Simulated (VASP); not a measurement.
Runs of VASP 6.6.1 on Si. The structure is that of space group Fd-3m (No. 227), or close to it. The cells are those of the table. 

```csv
cell,gap on the mesh (eV),pressure (GPa)
"a = 3.819 Å, angles 60.0°, 2 atoms",(a),0.1
"a = 3.894 Å, angles 60.0°, 2 atoms",(b),-4.9
"a = 3.781 Å, angles 60.0°, 2 atoms",0.39,3.2
"a = 3.931 Å, angles 60.0°, 2 atoms",0.58,-6.9
```

Alike in all rows: task single point; level LDA; potentials or basis VASP PAW LDA potentials, release 64 (Si); no spin polarisation; k mesh 12 × 12 × 12; cutoff (eV) 500; smearing gaussian 0.02 eV.

Task: Estimate the missing entries.

Result: (a) 0.44; (b) 0.54.

Caveats: the cell stands under tension (at least some runs); the cell stands under pressure (at least some runs).

A k mesh can miss the band edges.

Timing: 4 timed runs behind this (LDA single point; inputs of 2 atoms) took 12 to 43 s of wall time each, on one MPI rank of Intel Xeon (Emerald Rapids) or Intel Xeon 8481C. The hosts were shared with other jobs, which can slow a run.
